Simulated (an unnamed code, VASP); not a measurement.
**Two plane-wave programs on HgTe**

```
Hg Te
1.0
    -2.92378    2.92378    1.68416
     2.92378   -2.92378    1.68416
     2.92378    2.92378   -1.68416
Hg Te
1 1
Direct
  0.25000 0.75000 0.50000
  0.00000 0.00000 0.00000
```

Change from the starting cell: strain -0.040 along x and y, +0.080 along z, atoms carried along.

Alike in both runs: task single point; functional PBEsol; k mesh 18 × 18 × 18; occupations gaussian, width 0.15 eV; no spin polarisation.

|  | VASP | unnamed code |
| --- | --- | --- |
| version | VASP 6.6.1 | unnamed code |
| potentials or method | VASP PAW PBE potentials, release 64 (Hg, Te) | scalar-relativistic, plane waves, PAW |
| plane-wave cutoff (eV) | 520 | 420 |
| valence electrons in the cell | 18 | 36 |

The unnamed code gave:

- gap on the k mesh at the Fermi level (eV): none
- pressure (GPa): -3.3
- traceless stress, the component that is largest in VASP (GPa): -0.76

Task: Estimate VASP's values.

Result: gap on the k mesh at the Fermi level (eV): none; pressure (GPa): -3.2; traceless stress, the component that is largest in VASP (GPa): -0.81.

VASP's potentials were made for PBE, not for PBEsol. A gap of «none» marks a metal or a gap that the smearing closes. The functional is the same, so the differences come from potentials, cutoffs and numerics. VASP's potentials hold 18 valence electrons a cell and the unnamed code's 36, so a difference there can come from the potentials and not from the codes.

Neither program's run includes spin-orbit coupling.

Cost of the runs:

- unnamed code: 36 s of wall time on 1 thread of an AMD EPYC 7R32 (Zen 2), started by `dft run input.yaml --threads 1 --pin off --max-ram 2560MiB --backend cpu --events-out ev --progress --plain --runs-dir out`.

Each run was timed once on a shared host, so it is rough. A time includes anything else that the run computed. The unnamed code was a development build. These times show the scale of the cost.
